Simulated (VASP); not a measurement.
# NaI (Pm-3m) in VASP: further runs

The runs below take NaI through single point, with PBEsol, PBE, LDA, r2SCAN.

All numbers are computed with VASP 6.6.1; they aren't measurements. Logs are shortened: lines on timing, memory, paths and dates and some standing lists are left out, and cuts for length are marked.

## 1. The cell of the first run

The structure is cubic, space group Pm-3m (No. 221). The conventional cell has a = 4.041 Å, b = 4.041 Å, c = 4.041 Å, α = 90.00°, β = 90.00°, γ = 90.00°. Within 4.6 Å of Na (site symmetry m-3m) lie 8 I at 3.50 Å and 6 Na at 4.04 Å. I (site symmetry m-3m) has 8 Na at 3.50 Å and 6 I at 4.04 Å within 4.6 Å.

## 2. Single point, PBEsol

INCAR reads:

```
SYSTEM = NaI
  ALGO = Normal
  EDIFF = 1E-6
  ENCUT = 500
  GGA = PS
  GGA_COMPAT = .FALSE.
  ISIF = 2
  ISMEAR = 0
  LASPH = .TRUE.
  LCHARG = .FALSE.
  LREAL = .FALSE.
  LWAVE = .FALSE.
  NBANDS = 14
  NELM = 120
  PREC = Accurate
  SIGMA = 0.01
```

KPOINTS reads:

```
k-points
0
G
  2 2 2
  0 0 0
```

POSCAR reads:

```
NaI
1.0
    4.0405366932      0.0000000000      0.0000000000
    0.0000000000      4.0405366932      0.0000000000
    0.0000000000      0.0000000000      4.0405366932
Na I
1 1
Direct
    0.0000000000      0.0000000000      0.0000000000
    0.5000000000      0.5000000000      0.5000000000
```

Potentials or basis: VASP PAW PBE potentials, release 64 (Na_pv, I).

On the command line:

```sh
$ cat potpaw_PBE.64/Na_pv/POTCAR potpaw_PBE.64/I/POTCAR > POTCAR
$ mpirun -np 1 vasp_std > vasp.out
```

OUTCAR:

```text
SYSTEM = NaI
   EDIFF = 1E-6
   ENCUT = 500
   GGA = PS
   ISIF = 2
   ISMEAR = 0
   LASPH = .TRUE.
   LREAL = .FALSE.
   NELM = 120
   PREC = Accurate

 ion  position               nearest neighbor table
   1  0.000  0.000  0.000-
   2  0.500  0.500  0.500-

  LATTYP: Found a simple cubic cell.
 ALAT       =     4.0405366932

  Lattice vectors:

 A1 = (   4.0405366932,   0.0000000000,   0.0000000000)
 A2 = (   0.0000000000,   4.0405366932,   0.0000000000)
 A3 = (   0.0000000000,   0.0000000000,   4.0405366932)

Analysis of symmetry for initial positions (statically):
=====================================================================
 Subroutine PRICEL returns:
 Original cell was already a primitive cell.

 Routine SETGRP: Setting up the symmetry group for a
 simple cubic supercell.

 Subroutine GETGRP returns: Found 48 space group operations
 (whereof 48 operations were pure point group operations)
 out of a pool of 48 trial point group operations.

The static configuration has the point symmetry O_h .

Analysis of symmetry for dynamics (positions and initial velocities):
=====================================================================
 Subroutine PRICEL returns:
 Original cell was already a primitive cell.

 Routine SETGRP: Setting up the symmetry group for a
 simple cubic supercell.

 Subroutine GETGRP returns: Found 48 space group operations
 (whereof 48 operations were pure point group operations)
 out of a pool of 48 trial point group operations.

The dynamic configuration has the point symmetry O_h .

 Subroutine INISYM returns: Found 48 space group operations
 (whereof 48 operations are pure point group operations),
 and found     1 'primitive' translations

----------------------------------------------------------------------------------------

                                     Primitive cell

  volume of cell :      65.9655

  direct lattice vectors                    reciprocal lattice vectors
     4.040536693  0.000000000  0.000000000     0.247491874  0.000000000  0.000000000
     0.000000000  4.040536693  0.000000000     0.000000000  0.247491874  0.000000000
     0.000000000  0.000000000  4.040536693     0.000000000  0.000000000  0.247491874

  length of vectors
     4.040536693  4.040536693  4.040536693     0.247491874  0.247491874  0.247491874

  position of ions in fractional coordinates (direct lattice)
     0.000000000  0.000000000  0.000000000
     0.500000000  0.500000000  0.500000000

  ion indices of the primitive-cell ions
   primitive index   ion index
                 1           1
                 2           2

----------------------------------------------------------------------------------------

 KPOINTS: k-points

Automatic generation of k-mesh.
 Grid dimensions read from file:
 generate k-points for:    2    2    2

 Generating k-lattice:

  Cartesian coordinates                     Fractional coordinates (reciprocal lattice)
     0.123745937  0.000000000  0.000000000     0.500000000  0.000000000  0.000000000
     0.000000000  0.123745937  0.000000000     0.000000000  0.500000000  0.000000000
     0.000000000  0.000000000  0.123745937     0.000000000  0.000000000  0.500000000

  Length of vectors
     0.123745937  0.123745937  0.123745937

  Shift w.r.t. Gamma in fractional coordinates (k-lattice)
     0.000000000  0.000000000  0.000000000

 Subroutine IBZKPT returns following result:
 ===========================================

 Found      4 irreducible k-points:

 Following reciprocal coordinates:
            Coordinates               Weight
  0.000000  0.000000  0.000000      1.000000
  0.500000  0.000000  0.000000      3.000000
  0.500000  0.500000  0.000000      3.000000
  0.500000  0.500000  0.500000      1.000000
   k-points           NKPTS =      4   k-points in BZ     NKDIM =      4   number of bands    NBANDS=     14
   number of dos      NEDOS =    301   number of ions     NIONS =      2
   total plane-waves  NPLWV =  27000
   dimension x,y,z NGX =    30 NGY =   30 NGZ =   30
   dimension x,y,z NGXF=    60 NGYF=   60 NGZF=   60
   ions per type =               1   1
   NGX,Y,Z   is equivalent  to a cutoff of  12.34, 12.34, 12.34 a.u.
   NGXF,Y,Z  is equivalent  to a cutoff of  24.69, 24.69, 24.69 a.u.
 SYSTEM =  NaI
   PREC   = accura    normal or accurate (medium, high low for compatibility)
   ISTART =      0    job   : 0-new  1-cont  2-samecut
   ICHARG =      2    charge: 1-file 2-atom 10-const
   ISPIN  =      1    spin polarized calculation?
   LNONCOLLINEAR =      F non collinear calculations
   LSORBIT =      F    spin-orbit coupling
   LASPH  =      T    aspherical Exc in radial PAW
   ENCUT  =  500.0 eV  36.75 Ry    6.06 a.u.   7.37  7.37  7.37*2*pi/ulx,y,z
   NELM   =    120;   NELMIN=  2; NELMDL= -5     # of ELM steps
   EDIFF  = 0.1E-05   stopping-criterion for ELM
   LREAL  =      F    real-space projection
   EDIFFG = 0.1E-04   stopping-criterion for IOM
   NSW    =      0    number of steps for IOM
   IBRION =     -1    ionic relax: 0-MD 1-quasi-New 2-CG
   NFREE  =      0    steps in history (QN), initial steepest desc. (CG)
   ISIF   =      2    stress and relaxation
   ISYM   =      2    0-nonsym 1-usesym 2-fastsym
   POTIM  = 0.5000    time-step for ionic-motion
   TEBEG  =    0.0;   TEEND  =   0.0 temperature during run
   PSTRESS=    0.0 pullay stress
   NELECT =      14.0000    total number of electrons
   NUPDOWN=      -1.0000    fix difference up-down
   EMIN   =  10.00;   EMAX   =-10.00  energy-range for DOS
   EFERMI =   0.00;   METHOD = LEGACY
   ISMEAR =     0;   SIGMA  =   0.01  broadening in eV -4-tet -1-fermi 0-gaus
   EFERMI_NEDOS =   21; number of points for ismear=-14 and -15
   IALGO  =     38    algorithm
   IMIX   =      4    mixing-type and parameters
     AMIX     =   0.40;   BMIX     =  1.00
     AMIX_MAG =   1.60;   BMIX_MAG =  1.00
  volume/ion in A,a.u.               =      32.98       222.58
  Fermi-wavevector in a.u.,A,eV,Ry     =   0.976514  1.845344 12.974237  0.953580
  Thomas-Fermi vector in A             =   2.107139
   LORBIT       =      0    0 simple, 1 ext, 2 COOP (PROOUT), +10 PAW based schemes
   GGA     = PS    functional components
   LHFCALC =     F    Hartree Fock is set to
   AEXX    =    0.0000 exact exchange contribution
   IVDW    =     0    specifies the selected vdW correction
   LEPSILON=     F    determine dielectric tensor
   LRPA    =     F    only Hartree local field effects (RPA)
 non-spin polarized calculation
 Gauss-broadening in eV      SIGMA  =   0.01
  energy-cutoff  :      500.00
  volume of cell :       65.97
 maximum number of plane-waves:      1743
 NGX is ok and might be reduce to    30
   NGX = 15   NGY = 15   NGZ = 15

 number of electron      13.9999980 magnetization

 Free energy of the ion-electron system (eV)
  ---------------------------------------------------
  ext. energy  EPLUGINS =         0.00000000
  ---------------------------------------------------
  free energy    TOTEN  =        -4.58935419 eV

  energy without entropy =       -4.58935419  energy(sigma->0) =       -4.58935419

 E-fermi :   2.2212     XC(G=0):  -7.8840

 val. band max:        2.1662289900   @ k =   0.5000   0.5000   0.0000
 cond. band min:       4.1739558959   @ k =   0.0000   0.0000   0.0000
 fundamental gap:      2.0077269059
 Fermi energy:         2.2212426558

 k-point     1 :       0.0000    0.0000    0.0000
  band No.  band energies     occupation
      1     -21.8693      2.00000
      2     -21.8693      2.00000
      3     -21.8693      2.00000
      4      -9.6503      2.00000
      5       1.4789      2.00000
      6       1.4789      2.00000
      7       1.4789      2.00000
      8       4.1740      0.00000
      9       7.4885      0.00000
     10       7.4885      0.00000
     11      13.0982      0.00000
     12      13.0982      0.00000
     13      13.0982      0.00000
     14      13.8838      0.00000

 k-point     2 :       0.5000    0.0000    0.0000
  band No.  band energies     occupation
      1     -21.8775      2.00000
      2     -21.8685      2.00000
      3     -21.8685      2.00000
      4      -9.3058      2.00000
      5      -1.2419      2.00000
      6       1.8244      2.00000
      7       1.8244      2.00000
      8       6.5046      0.00000
      9       8.2597      0.00000
     10       9.0057      0.00000
     11       9.8117      0.00000
     12       9.8117      0.00000
     13      10.5893      0.00000
     14      15.0273      0.00000

 k-point     3 :       0.5000    0.5000    0.0000
  band No.  band energies     occupation
      1     -21.8762      2.00000
      2     -21.8762      2.00000
      3     -21.8679      2.00000
      4      -9.0111      2.00000
      5      -0.5301      2.00000
      6      -0.5301      2.00000
      7       2.1662      2.00000
      8       4.6466      0.00000
      9       8.9295      0.00000
     10      10.1537      0.00000
     11      10.1537      0.00000
     12      10.8261      0.00000
     13      10.8261      0.00000
     14      13.1703      0.00000

 k-point     4 :       0.5000    0.5000    0.5000
  band No.  band energies     occupation
      1     -21.8752      2.00000
      2     -21.8752      2.00000
      3     -21.8752      2.00000
      4      -8.7256      2.00000
      5      -0.0095      2.00000
      6      -0.0095      2.00000
      7      -0.0095      2.00000
      8       6.0309      0.00000
      9       6.0309      0.00000
     10       6.0309      0.00000
     11       8.4252      0.00000
     12      15.5477      0.00000
     13      15.5477      0.00000
     14      15.5477      0.00000

------------------------ aborting loop because EDIFF is reached ----------------------------------------

  FORCE on cell =-STRESS in cart. coord.  units (eV):
  Direction    XX          YY          ZZ          XY          YZ          ZX
  --------------------------------------------------------------------------------------
  -------------------------------------------------------------------------------------
  Total        1.4264332      1.4264332      1.4264332      0.0000000      0.0000000     -0.0000000
  in kB       34.6453424     34.6453424     34.6453424      0.0000000      0.0000000     -0.0000000
  external PRESSURE =      34.6453424 kB  Pullay stress =       0.0000000 kB

 VOLUME and BASIS-vectors are now :
 -----------------------------------------------------------------------------
  energy-cutoff  :      500.00
  volume of cell :       65.97
      direct lattice vectors                 reciprocal lattice vectors
     4.040536693  0.000000000  0.000000000     0.247491874  0.000000000  0.000000000
     0.000000000  4.040536693  0.000000000     0.000000000  0.247491874  0.000000000
     0.000000000  0.000000000  4.040536693     0.000000000  0.000000000  0.247491874

 POSITION                                       TOTAL-FORCE (eV/Angst)
 -----------------------------------------------------------------------------------
      0.00000      0.00000      0.00000         0.000000      0.000000      0.000000
      2.02027      2.02027      2.02027         0.000000      0.000000      0.000000
 -----------------------------------------------------------------------------------
    total drift:                               -0.000000     -0.000000     -0.000000

  FREE ENERGIE OF THE ION-ELECTRON SYSTEM (eV)
  ---------------------------------------------------
  free  energy   TOTEN  =        -4.5893541853 eV

  energy  without entropy=       -4.5893541853  energy(sigma->0) =       -4.58935419
```

Wall time 2.6 s (1 thread of AMD EPYC 9R45 (Zen 5), shared host); peak memory 0.13 GiB.

Results:

```
Free energy            : -4.5894 eV
Pressure               : 3.5 GPa
Band gap on the k mesh : 2.01 eV (least direct gap 2.48 eV)
```

Levels at points of the mesh, in eV from the valence-band top:
| k point | band 5 | band 6 | band 7 | band 8 | band 9 | band 10 |
| --- | --- | --- | --- | --- | --- | --- |
| (0.00, 0.00, 0.00) | -0.69 | -0.69 | -0.69 | 2.01 | 5.32 | 5.32 |
| (0.50, 0.00, 0.00) | -3.41 | -0.34 | -0.34 | 4.34 | 6.09 | 6.84 |
| (0.50, 0.50, 0.00) | -2.70 | -2.70 | 0.00 | 2.48 | 6.76 | 7.99 |
| (0.50, 0.50, 0.50) | -2.18 | -2.18 | -2.18 | 3.86 | 3.86 | 3.86 |

Caveat: the k points lie up to 0.78 Å⁻¹ apart; the PAW data sets were made with another functional, which shifts forces and pressure a little; spin-orbit coupling is left out, which moves the levels of the heavy elements. A k mesh can miss the band edges.

## 3. Single point, PBE

INCAR reads:

```
SYSTEM = NaI
PREC     = Accurate       ! precision mode
ENCUT    = 500            ! plane-wave cutoff, eV
EDIFF    = 1E-6           ! SCF threshold, eV
ISMEAR   = 0              ! smearing method
SIGMA    = 0.01           ! smearing width, eV
LREAL    = .False.        ! projectors in reciprocal space
LASPH    = .True.         ! aspherical terms in the spheres
NELM     = 120            ! most SCF steps
ALGO     = Normal         ! electronic algorithm
ISIF     = 2              ! what is computed and relaxed
LWAVE    = .False.        ! write WAVECAR
LCHARG   = .True.         ! write CHGCAR
GGA      = PE             ! functional
LELF     = .True.         ! ELF
LVHAR    = .True.       
NBANDS   = 14             ! bands
GGA_COMPAT= .False.
```

KPOINTS reads:

```
regular mesh
0
Gamma
  4 4 4
  0 0 0
```

POSCAR is that of step 2.

Potentials or basis: VASP PAW PBE potentials, release 64 (Na_pv, I).

On the command line:

```sh
$ cat potpaw_PBE.64/Na_pv/POTCAR potpaw_PBE.64/I/POTCAR > POTCAR
$ mpirun -np 1 vasp_std > vasp.out
```

Wall time 3.8 s (1 thread of AMD EPYC 9R45 (Zen 5), shared host); peak memory 0.13 GiB.

It converged, with:

* Free energy: -5.0495 eV
* Pressure: 0.5 GPa
* Band gap on the k mesh: 2.29 eV (least direct gap 2.78 eV)

Levels at points of the mesh, in eV from the valence-band top:
```csv
k point,band 3,band 4,band 5,band 6,band 7,band 8,band 9,band 10,band 11,band 12
"(0.00, 0.00, 0.00)",-23.73,-11.82,-0.65,-0.65,-0.65,2.29,5.58,5.58,11.20,11.20
"(0.50, 0.00, 0.00)",-23.73,-11.49,-3.27,-0.32,-0.32,4.63,6.28,7.05,7.90,7.90
"(0.50, 0.50, 0.00)",-23.73,-11.21,-2.59,-2.59,0.00,2.78,7.00,8.25,8.25,8.88
"(0.50, 0.50, 0.50)",-23.74,-10.93,-2.10,-2.10,-2.10,4.17,4.17,4.17,6.54,13.58
```

Caveat: spin-orbit coupling is left out, which moves the levels of the heavy elements.

## 4. Single point, LDA

INCAR reads:

```
ALGO = Normal ; EDIFF = 1E-6
ENCUT = 500 ; GGA_COMPAT = False
ISIF = 2 ; ISMEAR = 0
LASPH = True ; LCHARG = False
LREAL = False ; LWAVE = False
NBANDS = 14 ; NELM = 120
PREC = Accurate ; SIGMA = 0.01
```

KPOINTS reads:

```
k-points
0
Gamma
  4 4 4
```

POSCAR is that of step 3.

Potentials or basis: VASP PAW LDA potentials, release 64 (Na_pv, I).

On the command line:

```sh
$ cat potpaw_LDA.64/Na_pv/POTCAR potpaw_LDA.64/I/POTCAR > POTCAR
$ mpirun -np 1 vasp_std > vasp.out
```

Wall time 3.2 s (1 thread of AMD EPYC 9R45 (Zen 5), shared host); peak memory 0.11 GiB.

Results (log left out):

* Free energy: -5.6600 eV
* Pressure: -1.5 GPa
* Band gap on the k mesh: 2.03 eV (least direct gap 2.58 eV)

Levels at points of the mesh, in eV from the valence-band top:
```csv
k point,band 3,band 4,band 5,band 6,band 7,band 8,band 9,band 10,band 11,band 12
"(0.00, 0.00, 0.00)",-23.66,-11.88,-0.66,-0.66,-0.66,2.03,5.45,5.45,10.94,10.94
"(0.50, 0.00, 0.00)",-23.66,-11.55,-3.34,-0.33,-0.33,4.40,6.08,6.96,7.76,7.76
"(0.50, 0.50, 0.00)",-23.66,-11.27,-2.64,-2.64,0.00,2.58,6.85,8.02,8.02,8.80
"(0.50, 0.50, 0.50)",-23.67,-10.99,-2.13,-2.13,-2.13,3.99,3.99,3.99,6.30,13.34
```

Caveat: spin-orbit coupling is left out, which moves the levels of the heavy elements. A k mesh can miss the band edges.

## 5. Single point, r2SCAN

POSCAR is that of step 4.

INCAR.step1 reads:

```
SYSTEM = NaI
PREC = Accurate ; ENCUT = 550
ISMEAR = 0 ; SIGMA = 0.01
LREAL = .False. ; LASPH = .True.
NELM = 120 ; NBANDS = 14
GGA = PE ; ALGO = Normal
EDIFF = 1E-5 ; LWAVE = .True.
LCHARG = .False. ; GGA_COMPAT = .False.
```

INCAR.step2 reads:

```
SYSTEM = NaI
PREC = Accurate ; ENCUT = 550
EDIFF = 1E-6 ; ISMEAR = 0
SIGMA = 0.01 ; LREAL = .False.
LASPH = .True. ; NELM = 120
ALGO = Normal ; ISIF = 2
LWAVE = .False. ; LCHARG = .False.
METAGGA = R2SCAN ; LMIXTAU = .True.
NBANDS = 14 ; ISTART = 1
GGA_COMPAT = .False.
```

KPOINTS reads:

```
regular mesh
0
Gamma
  4 4 4
  0 0 0
```

Potentials or basis: VASP PAW PBE potentials, release 64 (Na_pv, I).

On the command line:

```sh
$ cat potpaw_PBE.64/Na_pv/POTCAR potpaw_PBE.64/I/POTCAR > POTCAR
$ cp INCAR.step1 INCAR
$ mpirun -np 1 vasp_std > vasp.out
$ cp INCAR.step2 INCAR
$ mpirun -np 1 vasp_std > vasp.out
```

Run time: 19 s. Hardware: 1 thread of AMD EPYC 9R45 (Zen 5), shared host; peak memory 0.16 GiB.

It converged, with:

```
Free energy            : -30.7112 eV
Pressure               : 0.1 GPa
Band gap on the k mesh : 3.06 eV (least direct gap 3.35 eV)
```

Levels at points of the mesh, in eV from the valence-band top:
```tsv
k point	band 4	band 5	band 6	band 7	band 8	band 9	band 10	band 11
(0.00, 0.00, 0.00)	-12.18	-0.67	-0.67	-0.67	3.06	6.11	6.11	12.22
(0.50, 0.00, 0.00)	-11.83	-3.30	-0.34	-0.34	5.32	7.16	7.67	8.51
(0.50, 0.50, 0.00)	-11.52	-2.65	-2.65	0.00	3.35	7.68	9.02	9.02
(0.50, 0.50, 0.50)	-11.22	-2.16	-2.16	-2.16	4.65	4.65	4.65	7.55
```

Caveat: the PAW data sets were made with another functional, which shifts forces and pressure a little; spin-orbit coupling is left out, which moves the levels of the heavy elements.

## 6. Summary

```csv
level,potentials or basis,k mesh,cutoff (eV),gap on the mesh (eV),pressure (GPa)
PBEsol,"VASP PAW PBE potentials, release 64 (Na_pv, I)",2 × 2 × 2,500,2.01,3.5
PBE,"VASP PAW PBE potentials, release 64 (Na_pv, I)",4 × 4 × 4,500,2.29,0.5
LDA,"VASP PAW LDA potentials, release 64 (Na_pv, I)",4 × 4 × 4,500,2.03,-1.5
r2SCAN,"VASP PAW PBE potentials, release 64 (Na_pv, I)",4 × 4 × 4,550,3.06,0.1
```

Alike in all rows: task single point; no spin polarisation; cell as given; smearing gaussian 0.01 eV.

Caveats: some runs use coarse meshes; spin-orbit coupling is left out, which moves the levels of the heavy elements; the PAW data sets were made with another functional, which shifts forces and pressure a little (at least some runs).

Total energies depend on the potentials used, so only differences within one code and one set of settings carry meaning.
